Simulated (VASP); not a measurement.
Ba, 1 atom in the cell. It takes space group P4/mmm (No. 123, tetragonal). The conventional cell has a = 4.193 Å, b = 4.193 Å, c = 4.296 Å, α = 90.00°, β = 90.00°, γ = 90.00°. Ba (site symmetry 4/mmm) has 6 Ba at 4.19 to 4.30 Å within 5.5 Å. 

```yaml
Program: VASP 6.6.1
Task: single point
Functional: PBE
Potentials_or_basis: VASP PAW PBE potentials, release 64 (Ba_sv)
Cutoff: 520 eV
k_mesh: 4 × 4 × 4
Occupations: gaussian, width 0.1 eV
Spin: no spin polarisation
Dipole_correction: no
Further_INCAR_settings: ALGO = Normal; EDIFF = 1e-07; NBANDS = 11
```

Potentials or basis: VASP PAW PBE potentials, release 64 (Ba_sv).

Launch:

```bash
$ cat potpaw_PBE.64/Ba_sv/POTCAR > POTCAR
$ mpirun -np 1 vasp_std > vasp.out
```

Hardware: 1 thread of Intel Xeon 8259CL, on a shared host.

Q: Estimate the wall time of this run.

A: It took 14 s on 1 thread of Intel Xeon 8259CL (shared host), peak memory 0.18 GiB. Counts: scf iterations 11, k points 18.
